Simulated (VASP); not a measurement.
## ZnSe: single point with PBEsol

Crystal: ZnSe.

```
CELL_PARAMETERS angstrom
-5.66760 -5.66760 0.00000
0.00000 -5.66760 5.66760
-5.66760 0.00000 5.66760
ATOMIC_POSITIONS crystal
Zn 0.49833 0.99314 0.00353
Zn 0.00375 0.00641 0.98469
Zn 0.50456 0.48572 0.98703
Zn 0.00554 0.49916 0.00109
Zn 0.50195 0.99492 0.51816
Zn 0.99119 0.99171 0.49494
Zn 0.51623 0.50674 0.49695
Zn 0.00437 0.50026 0.49345
Se 0.36716 0.36751 0.38780
Se 0.88433 0.37339 0.37317
Se 0.38039 0.86348 0.38183
Se 0.86474 0.88803 0.38275
Se 0.36933 0.37204 0.86651
Se 0.87403 0.38717 0.86849
Se 0.37190 0.87402 0.88568
Se 0.86989 0.87353 0.88154
```

This cell differs from its parent crystal: dynamics (nvt langevin) at 200 K, volume x 1.0, from the last frame before.

| Item | Value |
| --- | --- |
| Program | VASP 6.6.1 |
| Task | single point |
| Functional | PBEsol |
| Potentials or basis | VASP PAW PBE potentials, release 64 (Zn, Se) |
| Cutoff | 400 eV |
| k mesh | 2 × 2 × 2, shifted |
| Occupations | fermi-dirac, width 0.02 eV |
| Spin | no spin polarisation |
| Dipole correction | no |
| Further INCAR settings | LREAL = Auto; ALGO = Normal; EDIFF = 1e-06; NBANDS = 86; ISYM = -1 |

| Item | Value |
| --- | --- |
| Pressure | -0.5 GPa |
| Largest force | 1.849 eV/Å |
| Band gap on the k mesh | 2.24 eV |

Forces in eV/Å, atoms in the order of the input:
```
Zn  -0.263 -0.095  0.341
Zn  -0.009  0.133  0.485
Zn  -0.260  0.162  0.661
Zn   0.327  0.188  0.182
Zn   0.632  0.239 -0.013
Zn  -1.190 -0.938  0.829
Zn   0.255  0.641 -0.592
Zn   0.059 -0.124  0.415
Se  -0.033 -0.953 -0.383
Se  -0.043  0.246 -0.193
Se   0.507 -0.427  0.764
Se   0.695  0.539 -1.626
Se  -0.540 -0.138 -0.082
Se  -0.172  0.300 -0.156
Se  -0.074  0.537 -0.439
Se   0.111 -0.310 -0.192
```

Stress tensor (GPa, compression positive):
```
-0.48  0.64  0.40
 0.64 -0.51  0.22
 0.40  0.22 -0.61
```

Levels at points of the mesh, in eV from the valence-band top:
| k point | band 68 | band 69 | band 70 | band 71 | band 72 | band 73 | band 74 | band 75 | band 76 | band 77 |
| --- | --- | --- | --- | --- | --- | --- | --- | --- | --- | --- |
| (0.25, 0.25, 0.25) | -0.93 | -0.72 | -0.60 | -0.10 | 0.00 | 2.24 | 2.63 | 3.14 | 3.19 | 3.26 |

Run time: 2.1 min on 1 thread of AMD EPYC 9R45 (Zen 5), on a shared host, peak memory 0.35 GiB.

Caveat: the atoms stand as in a frame of molecular dynamics; the PAW data sets were made with another functional, which shifts forces and pressure a little; a shifted mesh leaves out Γ, where band edges can lie. A k mesh can miss the band edges.
